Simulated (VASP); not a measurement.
# TaGePd (P1) in VASP: a series of runs

Runs on TaGePd. Level: PBE. Tasks: single point.

Everything below comes from runs of VASP 6.6.1. Logs are shortened: lines on timing, memory, paths and dates and some standing lists are left out, and cuts for length are marked.

## Step 1: The cell of the first run

The typed cell holds 9 atoms: a = 6.738 Å, b = 6.738 Å, c = 3.631 Å, α = 90.00°, β = 90.00°, γ = 60.00°.

## Step 2: Single point, PBE

The input, INCAR:

```
SYSTEM = TaGePd
ALGO     = Normal         ! electronic algorithm
EDIFF    = 1E-7           ! SCF threshold, eV
ENCUT    = 520            ! plane-wave cutoff, eV
GGA      = PE             ! functional
ISIF     = 2              ! what is computed and relaxed
ISMEAR   = -1             ! smearing method
LASPH    = .TRUE.         ! aspherical terms in the spheres
LCHARG   = .TRUE.         ! write CHGCAR
LELF     = .TRUE.         ! ELF
LREAL    = .FALSE.        ! projectors in reciprocal space
LVHAR    = .TRUE.       
LWAVE    = .FALSE.        ! write WAVECAR
NBANDS   = 62             ! bands
NELM     = 60             ! most SCF steps
PREC     = Accurate       ! precision mode
SIGMA    = 0.1            ! smearing width, eV
```

The input, KPOINTS:

```
k-points
0
G
  3 3 4
  0 0 0
```

The input, POSCAR:

```
TaGePd
1.0
    3.3692033500      5.8356313800      0.0000000000
   -3.3692040000      5.8356317500      0.0000000000
    0.0000000000      0.0000000000      3.6305600000
Ge Pd Ta
3 3 3
Direct
    0.3380685581      0.3319869377      0.0020374267
    0.6656509833      0.6669535365     -0.0048075228
   -0.0033417032      0.0048121522      0.4956249174
    0.2595677666      0.7394113235      0.0020316425
    0.7414551819     -0.0002584341     -0.0029309528
   -0.0001160488      0.2581600900     -0.0048615090
    0.5921955350      0.4079795050      0.5021784518
    0.4074122740      0.0028771776      0.5018446190
   -0.0002928754      0.5892172879      0.5022329889
```

Potentials or basis: VASP PAW PBE potentials, release 64 (Ge_d, Pd, Ta_pv).

Run with:

```sh
> cat potpaw_PBE.64/Ge_d/POTCAR potpaw_PBE.64/Pd/POTCAR potpaw_PBE.64/Ta_pv/POTCAR > POTCAR
> mpirun -np 1 vasp_std > vasp.out
```

OUTCAR:

```text
SYSTEM = TaGePd
   EDIFF = 1E-7
   ENCUT = 520
   GGA = PE
   ISIF = 2
   ISMEAR = -1
   LASPH = .TRUE.
   LREAL = .FALSE.
   NELM = 60
   PREC = Accurate

 ion  position               nearest neighbor table
   1  0.338  0.332  0.002-   5 2.51   4 2.52   6 2.56   7 2.71   7 2.71   8 2.72   8 2.72   9 2.75
                             9 2.75
   2  0.666  0.667  0.995-   4 2.53   5 2.54   6 2.54   7 2.71   9 2.71   8 2.72   7 2.75   9 2.75
                             8 2.76
   3  0.997  0.005  0.496-   6 2.50   6 2.50   5 2.51   5 2.52   4 2.53   4 2.56   7 2.72   8 2.76
                             9 2.79
   4  0.260  0.739  0.002-   1 2.52   3 2.53   2 2.53   3 2.56   7 2.88   7 2.88   5 3.02   9 3.03
                             9 3.03   6 3.03   8 3.03   8 3.03
   5  0.741  1.000  0.997-   3 2.51   1 2.51   3 2.52   2 2.54   8 2.87   8 2.89   7 3.01   9 3.02
                             6 3.02   4 3.02   7 3.03   9 3.04
   6  1.000  0.258  0.995-   3 2.50   3 2.50   2 2.54   1 2.56   9 2.86   9 2.89   8 3.00   7 3.00
                             5 3.02   8 3.03   4 3.03   7 3.03
   7  0.592  0.408  0.502-   2 2.71   1 2.71   1 2.71   3 2.72   2 2.75   4 2.88   4 2.88   6 3.00
                             5 3.01   5 3.03   6 3.03   9 3.52   8 3.52   9 3.54   8 3.55
   8  0.407  0.003  0.502-   1 2.72   1 2.72   2 2.72   2 2.76   3 2.76   5 2.87   5 2.89   6 3.00
                             6 3.03   4 3.03   4 3.03   9 3.51   7 3.52   9 3.55   7 3.55
   9  1.000  0.589  0.502-   2 2.71   1 2.75   1 2.75   2 2.75   3 2.79   6 2.86   6 2.89   5 3.02
                             4 3.03   4 3.03   5 3.04   8 3.51   7 3.52   7 3.54   8 3.55

  LATTYP: Found a hexagonal cell.
 ALAT       =     6.7384073426
 C/A-ratio  =     0.5387860685

  Lattice vectors:

 A1 = (   3.3692040000,  -5.8356317500,   0.0000000000)
 A2 = (   3.3692033500,   5.8356313800,   0.0000000000)
 A3 = (   0.0000000000,   0.0000000000,   3.6305600000)

Analysis of symmetry for initial positions (statically):
=====================================================================
 Subroutine PRICEL returns:
 Original cell was already a primitive cell.

 Routine SETGRP: Setting up the symmetry group for a
 hexagonal supercell.

 Subroutine GETGRP returns: Found  1 space group operations
 (whereof  1 operations were pure point group operations)
 out of a pool of 24 trial point group operations.

The static configuration has the point symmetry C_1 .

Analysis of symmetry for dynamics (positions and initial velocities):
=====================================================================
 Subroutine PRICEL returns:
 Original cell was already a primitive cell.

 Routine SETGRP: Setting up the symmetry group for a
 hexagonal supercell.

[... 123 lines left out ...]
   NELECT =     105.0000    total number of electrons
   NUPDOWN=      -1.0000    fix difference up-down
   EMIN   =  10.00;   EMAX   =-10.00  energy-range for DOS
   EFERMI =   0.00;   METHOD = LEGACY
   ISMEAR =    -1;   SIGMA  =   0.10  broadening in eV -4-tet -1-fermi 0-gaus
   EFERMI_NEDOS =   21; number of points for ismear=-14 and -15
   IALGO  =     38    algorithm
   IMIX   =      4    mixing-type and parameters
     AMIX     =   0.40;   BMIX     =  1.00
     AMIX_MAG =   1.60;   BMIX_MAG =  1.00
  volume/ion in A,a.u.               =      15.86       107.05
  Fermi-wavevector in a.u.,A,eV,Ry     =   1.477741  2.792526 29.711297  2.183719
  Thomas-Fermi vector in A             =   2.592108
   LORBIT       =      0    0 simple, 1 ext, 2 COOP (PROOUT), +10 PAW based schemes
   GGA     = PE    functional components
   LHFCALC =     F    Hartree Fock is set to
   AEXX    =    0.0000 exact exchange contribution
   IVDW    =     0    specifies the selected vdW correction
   LEPSILON=     F    determine dielectric tensor
   LRPA    =     F    only Hartree local field effects (RPA)
 non-spin polarized calculation
  energy-cutoff  :      520.00
  volume of cell :      142.76
 maximum number of plane-waves:      3890
 NGX is ok and might be reduce to    50
   NGX = 25   NGY = 25   NGZ = 13

 number of electron     105.0000023 magnetization

 Free energy of the ion-electron system (eV)
  ---------------------------------------------------
  ext. energy  EPLUGINS =         0.00000000
  ---------------------------------------------------
  free energy    TOTEN  =       -67.37895810 eV

  energy without entropy =      -67.12845383  energy(sigma->0) =      -67.25370596

 E-fermi :   8.8949     XC(G=0): -12.7651

 val. band max:        8.8927173430   @ k =   0.3333  -0.0000   0.5000
 cond. band min:       8.9205258130   @ k =  -0.0000   0.3333   0.5000
 fundamental gap:      0.0278084699
 Fermi energy:         8.8949131820

 k-point     1 :       0.0000    0.0000    0.0000
  band No.  band energies     occupation
      1     -26.4432      2.00000
      2     -26.3529      2.00000
      3     -26.3376      2.00000
      4     -26.2729      2.00000
      5     -26.2607      2.00000
      6     -26.2509      2.00000
[... 1224 lines left out ...]
     61      12.2135      0.00000
     62      12.2790      0.00000

------------------------ aborting loop because EDIFF is reached ----------------------------------------

  FORCE on cell =-STRESS in cart. coord.  units (eV):
  Direction    XX          YY          ZZ          XY          YZ          ZX
  --------------------------------------------------------------------------------------
  -------------------------------------------------------------------------------------
  Total        0.2957213      0.2382511      7.7609414     -0.0527853      0.0198372     -0.0719028
  in kB        3.3187495      2.6737862     87.0976104     -0.5923857      0.2226241     -0.8069332
  external PRESSURE =      31.0300487 kB  Pullay stress =       0.0000000 kB

 VOLUME and BASIS-vectors are now :
 -----------------------------------------------------------------------------
  energy-cutoff  :      520.00
  volume of cell :      142.76
      direct lattice vectors                 reciprocal lattice vectors
     3.369203350  5.835631380  0.000000000     0.148403025  0.085680537  0.000000000
    -3.369204000  5.835631750  0.000000000    -0.148403015  0.085680521  0.000000000
     0.000000000  0.000000000  3.630560000     0.000000000  0.000000000  0.275439602

 POSITION                                       TOTAL-FORCE (eV/Angst)
 -----------------------------------------------------------------------------------
      0.02049      3.91020      0.00740        -0.238708     -0.222863      0.006325
     -0.00439      7.77659      3.61311         0.005243      0.071379      0.270965
      3.34173      5.84421      1.79940         0.364591     -0.123844      0.129170
     -1.61669      5.82967      0.00738         0.020376      0.022978     -0.059892
     -0.87022     10.16098      3.61992         0.027375     -0.246393      0.030927
      2.49902      7.34148      3.61291        -0.133076      0.395555      0.078868
      0.62066      5.83665      1.82319        -0.038265      0.069121     -0.144439
      1.36296      2.39430      1.82198         0.024266     -0.107094     -0.143453
      1.38302      9.27238      1.82339        -0.031801      0.141161     -0.168470
 -----------------------------------------------------------------------------------
    total drift:                               -0.000774      0.000344      0.002035

  FREE ENERGIE OF THE ION-ELECTRON SYSTEM (eV)
  ---------------------------------------------------
  free  energy   TOTEN  =       -67.3789580954 eV

  energy  without entropy=      -67.1284538345  energy(sigma->0) =      -67.25370596
```

OSZICAR:

```text
N       E                     dE             d eps       ncg     rms          rms(c)
DAV:   1     0.136629948556E+04    0.13663E+04   -0.49072E+04  3158   0.376E+03
DAV:   2     0.158464531022E+03   -0.12078E+04   -0.11699E+04  2356   0.108E+03
DAV:   3    -0.523871636447E+02   -0.21085E+03   -0.20366E+03  2464   0.238E+02
DAV:   4    -0.710239666322E+02   -0.18637E+02   -0.18155E+02  2984   0.750E+01
DAV:   5    -0.716203975194E+02   -0.59643E+00   -0.59201E+00  2808   0.141E+01    0.272E+01
DAV:   6    -0.677236333754E+02    0.38968E+01   -0.12474E+01  2924   0.157E+01    0.108E+01
DAV:   7    -0.674511614155E+02    0.27247E+00   -0.20362E+00  3074   0.687E+00    0.351E+00
DAV:   8    -0.674137203796E+02    0.37441E-01   -0.48673E-01  2894   0.331E+00    0.234E+00
DAV:   9    -0.673840245231E+02    0.29696E-01   -0.15284E-01  3116   0.186E+00    0.605E-01
DAV:  10    -0.673800163016E+02    0.40082E-02   -0.38412E-02  3096   0.126E+00    0.249E-01
DAV:  11    -0.673789726652E+02    0.10436E-02   -0.62070E-03  3178   0.663E-01    0.140E-01
DAV:  12    -0.673789846373E+02   -0.11972E-04   -0.11032E-03  3048   0.214E-01    0.556E-02
DAV:  13    -0.673789732964E+02    0.11341E-04   -0.24039E-04  3096   0.951E-02    0.241E-02
DAV:  14    -0.673789598930E+02    0.13403E-04   -0.77252E-05  3256   0.767E-02    0.159E-02
DAV:  15    -0.673789582264E+02    0.16666E-05   -0.13422E-05  2832   0.284E-02    0.896E-03
DAV:  16    -0.673789580287E+02    0.19773E-06   -0.27251E-06  3206   0.137E-02    0.178E-03
DAV:  17    -0.673789581712E+02   -0.14251E-06   -0.29736E-07  2048   0.349E-03    0.760E-04
DAV:  18    -0.673789580954E+02    0.75865E-07   -0.37985E-08  1502   0.161E-03
   1 F= -.67378958E+02 E0= -.67253706E+02  d E =-.250504E+00
```

Run time: 5.1 min. Hardware: 1 thread of Intel Xeon 6975P-C, shared host; peak memory 0.34 GiB.

What came out:

```yaml
Free_energy: -67.3790 eV
Pressure: 3.1 GPa
Largest_force: 0.425 eV/Å
```

Forces on the atoms (eV/Å):
```
Ge  -0.239 -0.223  0.006
Ge   0.005  0.071  0.271
Ge   0.365 -0.124  0.129
Pd   0.020  0.023 -0.060
Pd   0.027 -0.246  0.031
Pd  -0.133  0.396  0.079
Ta  -0.038  0.069 -0.144
Ta   0.024 -0.107 -0.143
Ta  -0.032  0.141 -0.168
```

Caveat: the k points lie up to 0.43 Å⁻¹ apart; spin-orbit coupling is left out, which moves the levels of the heavy elements.

## Step 3: Single point, PBE

The input, INCAR:

```
PREC = Accurate
ENCUT = 520
EDIFF = 1E-7
ISMEAR = -1
SIGMA = 0.1
LREAL = False
LASPH = True
NELM = 80
ALGO = Normal
ISIF = 2
LWAVE = False
LCHARG = True
GGA = PE
LELF = True
LVHAR = True
NBANDS = 62
```

The input, KPOINTS:

```
regular mesh
0
Gamma
  3 3 4
```

The input, POSCAR:

```
TaGePd
1.0
    3.3692033500      5.8356313800      0.0000000000
   -3.3692040000      5.8356317500      0.0000000000
    0.0000000000      0.0000000000      3.6305600000
Ge Pd Ta
3 3 3
Direct
    0.3414801676      0.3309841507      0.0041178220
    0.6647656983      0.6674424634     -0.0077426072
   -0.0055952025      0.0080083085      0.4921196730
    0.2603394187      0.7376886177      0.0037892226
    0.7415075497     -0.0009468941     -0.0057115156
    0.0000054693      0.2583439374     -0.0093407078
    0.5929932932      0.4074766592      0.5039550372
    0.4061662565      0.0056270597      0.5032912278
   -0.0005103009      0.5872035925      0.5039960777
```

Potentials or basis: VASP PAW PBE potentials, release 64 (Ge_d, Pd, Ta_pv).

Run with:

```sh
> cat potpaw_PBE.64/Ge_d/POTCAR potpaw_PBE.64/Pd/POTCAR potpaw_PBE.64/Ta_pv/POTCAR > POTCAR
> mpirun -np 1 vasp_std > vasp.out
```

OUTCAR:

```text
PREC = Accurate
   ENCUT = 520
   EDIFF = 1E-7
   ISMEAR = -1
   LREAL = False
   LASPH = True
   NELM = 80
   ISIF = 2
   GGA = PE

 ion  position               nearest neighbor table
   1  0.341  0.331  0.004-   5 2.50   4 2.51   6 2.58   7 2.70   7 2.70   8 2.71   8 2.71   9 2.76
                             9 2.76
   2  0.665  0.667  0.992-   4 2.52   5 2.53   6 2.54   7 2.70   9 2.70   8 2.72   7 2.76   9 2.76
                             8 2.78
   3  0.994  0.008  0.492-   6 2.49   6 2.50   5 2.51   5 2.52   4 2.53   4 2.59   7 2.70   8 2.77
                             9 2.82
   4  0.260  0.738  0.004-   1 2.51   2 2.52   3 2.53   3 2.59   7 2.88   7 2.88   5 3.03   9 3.03
                             9 3.03   6 3.04   8 3.05   8 3.05
   5  0.742  0.999  0.994-   1 2.50   3 2.51   3 2.52   2 2.53   8 2.86   8 2.90   7 3.00   9 3.01
                             6 3.02   4 3.03   7 3.04   9 3.05
   6  0.000  0.258  0.991-   3 2.49   3 2.50   2 2.54   1 2.58   9 2.83   9 2.89   8 2.98   7 2.98
                             5 3.02   8 3.03   4 3.04   7 3.04
   7  0.593  0.407  0.504-   3 2.70   2 2.70   1 2.70   1 2.70   2 2.76   4 2.88   4 2.88   6 2.98
                             5 3.00   5 3.04   6 3.04   9 3.51   8 3.51   9 3.55   8 3.57
   8  0.406  0.006  0.503-   1 2.71   1 2.71   2 2.72   3 2.77   2 2.78   5 2.86   5 2.90   6 2.98
[... 1436 lines left out ...]
     62      12.2811      0.00000

------------------------ aborting loop because EDIFF is reached ----------------------------------------

  FORCE on cell =-STRESS in cart. coord.  units (eV):
  Direction    XX          YY          ZZ          XY          YZ          ZX
  --------------------------------------------------------------------------------------
  -------------------------------------------------------------------------------------
  Total        0.4790510      0.4063510      7.8508034     -0.1001526      0.0364452     -0.1167323
  in kB        5.3761770      4.5602973     88.1060920     -1.1239681      0.4090083     -1.3100349
  external PRESSURE =      32.6808554 kB  Pullay stress =       0.0000000 kB

 VOLUME and BASIS-vectors are now :
 -----------------------------------------------------------------------------
  energy-cutoff  :      520.00
  volume of cell :      142.76
      direct lattice vectors                 reciprocal lattice vectors
     3.369203350  5.835631380  0.000000000     0.148403025  0.085680537  0.000000000
    -3.369204000  5.835631750  0.000000000    -0.148403015  0.085680521  0.000000000
     0.000000000  0.000000000  3.630560000     0.000000000  0.000000000  0.275439602

 POSITION                                       TOTAL-FORCE (eV/Angst)
 -----------------------------------------------------------------------------------
      0.03536      3.92425      0.01495        -0.396930     -0.351935     -0.003453
     -0.00902      7.77428      3.60245         0.006042      0.101108      0.448468
      3.32337      5.84971      1.78667         0.601081     -0.197998      0.198857
     -1.60829      5.82412      0.01376        -0.151282      0.049934     -0.093231
     -0.86772     10.15727      3.60982         0.141626     -0.226737      0.064324
     -0.87040      1.50763      3.59665        -0.122439      0.450802      0.163999
      0.62504      5.83837      1.82964        -0.070000      0.114043     -0.246760
      1.34950      2.40307      1.82723         0.050376     -0.197504     -0.240466
      1.38908      9.25936      1.82979        -0.058474      0.258285     -0.291739
 -----------------------------------------------------------------------------------
    total drift:                               -0.000433      0.000453      0.000000

  FREE ENERGIE OF THE ION-ELECTRON SYSTEM (eV)
  ---------------------------------------------------
  free  energy   TOTEN  =       -67.3439022314 eV

  energy  without entropy=      -67.0939131608  energy(sigma->0) =      -67.21890770
```

stdout:

```text
POSCAR found type information on POSCAR GePdTa
 POSCAR found :  3 types and       9 ions
 scaLAPACK will be used
 LDA part: xc-table for (Slater+PW92), standard interpolation
 POSCAR, INCAR and KPOINTS ok, starting setup
 FFT: planning ... GRIDC
 FFT: planning ... GRID_SOFT
 FFT: planning ... GRID
 WAVECAR not read
 entering main loop
```

It took 4.5 min on 1 thread of Intel Xeon 6975P-C, shared host; peak memory 0.34 GiB.

Results:

| Quantity | Value |
| --- | --- |
| Free energy | -67.3439 eV |
| Pressure | 3.3 GPa |
| Largest force | 0.663 eV/Å |

Forces on the atoms (eV/Å):
```
Ge  -0.397 -0.352 -0.003
Ge   0.006  0.101  0.448
Ge   0.601 -0.198  0.199
Pd  -0.151  0.050 -0.093
Pd   0.142 -0.227  0.064
Pd  -0.122  0.451  0.164
Ta  -0.070  0.114 -0.247
Ta   0.050 -0.198 -0.240
Ta  -0.058  0.258 -0.292
```

Stress tensor (GPa, compression positive):
```
 0.54 -0.11 -0.13
-0.11  0.46  0.04
-0.13  0.04  8.81
```

Caveat: the k points lie up to 0.43 Å⁻¹ apart; spin-orbit coupling is left out, which moves the levels of the heavy elements.

(Part 1 of 2 ends here.)
